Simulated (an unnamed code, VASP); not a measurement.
**Two plane-wave programs on SnS2**

INCAR

```
SYSTEM = SnS2
ALGO = Normal ; EDIFF = 1E-6
ENCUT = 500 ; GGA = RP
GGA_COMPAT = .FALSE. ; ISIF = 2
ISMEAR = -1 ; LASPH = .TRUE.
LCHARG = .FALSE. ; LREAL = .FALSE.
LWAVE = .FALSE. ; NBANDS = 20
NELM = 120 ; PREC = Accurate
SIGMA = 0.05
```

KPOINTS

```
k-points
0
G
  8 8 5
  0 0 0
```

The input POSCAR:

```
SnS2
1.0
    3.6390000000      0.0000000000      0.0000000000
   -1.8195000000      3.1514664444      0.0000000000
    0.0000000000      0.0000000000      5.8680000000
Sn S
1 2
Direct
    0.0000000000      0.0000000000      0.0000000000
    0.6666666667      0.3333333333      0.7500000000
    0.3333333333      0.6666666667      0.2500000000
```

File input.yaml:

```yaml
crystal:
  lattice:
    - [3.639, 0.0, 0.0]
    - [-1.8195, 3.1514664444, 0.0]
    - [0.0, 0.0, 5.868]
  atoms:
    - { symbol: Sn, position: [0.0, 0.0, 0.0] }
    - { symbol: S, position: [0.6666666667, 0.3333333333, 0.75] }
    - { symbol: S, position: [0.3333333333, 0.6666666667, 0.25] }
hamiltonian:
  xc: rpbe
  pseudopotentials: { kind: paw }
kpoints:
  mp_grid: { grid: [8, 8, 5] }
  band_path:
    path:
      - [[0.0, 0.0, 0.0], [0.5, 0.0, 0.0], [0.3333333333, 0.3333333333, 0.0], [0.0, 0.0, 0.0], [0.0, 0.0, 0.5], [0.5, 0.0, 0.5], [0.3333333333, 0.3333333333, 0.5], [0.0, 0.0, 0.5]]
      - [[0.5, 0.0, 0.5], [0.5, 0.0, 0.0]]
      - [[0.3333333333, 0.3333333333, 0.0], [0.3333333333, 0.3333333333, 0.5]]
    npoints: 14
scf:
  occupations: { method: fermi_dirac, width: 0.05 }
  n_extra_bands: 7
output:
  forces: true
  stress: true
  eigenvalues: true
  fatbands: false
```

Alike in both runs: functional RPBE; k mesh 8 × 8 × 5; occupations fermi-dirac, width 0.05 eV; no spin polarisation.

|  | VASP | unnamed code |
| --- | --- | --- |
| version | VASP 6.6.1 | unnamed code |
| potentials or method | VASP PAW PBE potentials, release 64 (Sn_d, S) | unnamed-code PAW |
| plane-wave cutoff (eV) | 500 | 420 |
| valence electrons in the cell | 26 | 26 |
| task | single point | band structure |

|  | VASP | unnamed code | unnamed code less VASP |
| --- | --- | --- | --- |
| gap on the k mesh at the Fermi level (eV) | 1.57 | 1.55 | -0.014 |
| least direct gap on the mesh (eV) | 2.03 | 2.03 | +0.002 |
| pressure (GPa) | 6.2 | 6.3 | +0.17 |
| traceless stress, the component that is largest in VASP (GPa) | -0.19 | -0.23 | -0.038 |
| rms of the force components (eV/Å) | 0.128 | 0.133 | +0.0044 |

VASP's potentials were made for PBE, not for RPBE. Atom by atom the forces differ by 0.004 eV/Å (rms over components).

Run times:

|  | VASP | unnamed code |
| --- | --- | --- |
| wall time | not given | 9.5 s |
| run on | 1 core | 2 threads |
| processor | Intel Xeon Platinum 8375C (Ice Lake) | Intel Xeon at 2.5 GHz (Skylake/Cascade Lake) |
| launch command | `mpirun -np 1 vasp_std > vasp.out` | `dft run input.yaml --threads 2 --pin off --max-ram 5632MiB --backend cpu --events-out ev --progress --plain --runs-dir out` |

Each run was timed once on a shared host, so it is rough. A run may also have computed things that aren't shown. The unnamed code was a development build.
